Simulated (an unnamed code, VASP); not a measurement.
One calculation of VN, two programs

```
V N
1.0
     2.91083    0.00000    0.00000
     0.00000    4.11654    0.00000
     0.00000    0.00000   24.18793
V N
8 8
Direct
  0.00000 0.00000 0.29807
  0.50000 0.50000 0.33996
  0.00000 0.00000 0.41403
  0.50000 0.50000 0.46380
  0.00000 0.00000 0.53620
  0.50000 0.50000 0.58597
  0.00000 0.00000 0.66004
  0.50000 0.50000 0.70193
  0.00000 0.50000 0.28546
  0.50000 0.00000 0.34953
  0.00000 0.50000 0.40547
  0.50000 0.00000 0.47217
  0.00000 0.50000 0.52783
  0.50000 0.00000 0.59453
  0.00000 0.50000 0.65047
  0.50000 0.00000 0.71454
```

Alike in both runs: functional PBE; k mesh 14 × 10 × 1; occupations methfessel-paxton of order 1, width 0.1 eV; no spin polarisation.

The unnamed code relaxed the structure, and its values are those at the end. VASP's run is a single point on that final structure, the one shown.

|  | VASP | unnamed code |
| --- | --- | --- |
| version | VASP 6.6.1 | unnamed code |
| potentials or method | VASP PAW PBE potentials, release 64 (V_sv, N), cutoff 520 eV | scalar-relativistic, plane waves, PAW |
| valence electrons in the cell | 144 | 144 |

|  | VASP | unnamed code | unnamed code less VASP |
| --- | --- | --- | --- |
| gap on the k mesh at the Fermi level (eV) | none | none | - |
| rms of the force components (eV/Å) | 0.022 | 0.001 | -0.0207 |

A gap of «none» marks a metal or a gap that the smearing closes. The unnamed code's warnings: vacuum density over bound.

Time and hardware:

- unnamed code: 176 s of wall time on 4 threads of an Intel Xeon 6975P-C (Granite Rapids), started by `dft run input.yaml --threads 4 --pin off --max-ram 10240MiB --backend cpu --events-out ev --progress --plain --runs-dir out`.

Each run was timed once on a shared host, so it is rough. The unnamed code's time covers its whole relaxation, of 9 steps. The unnamed code was a development build.
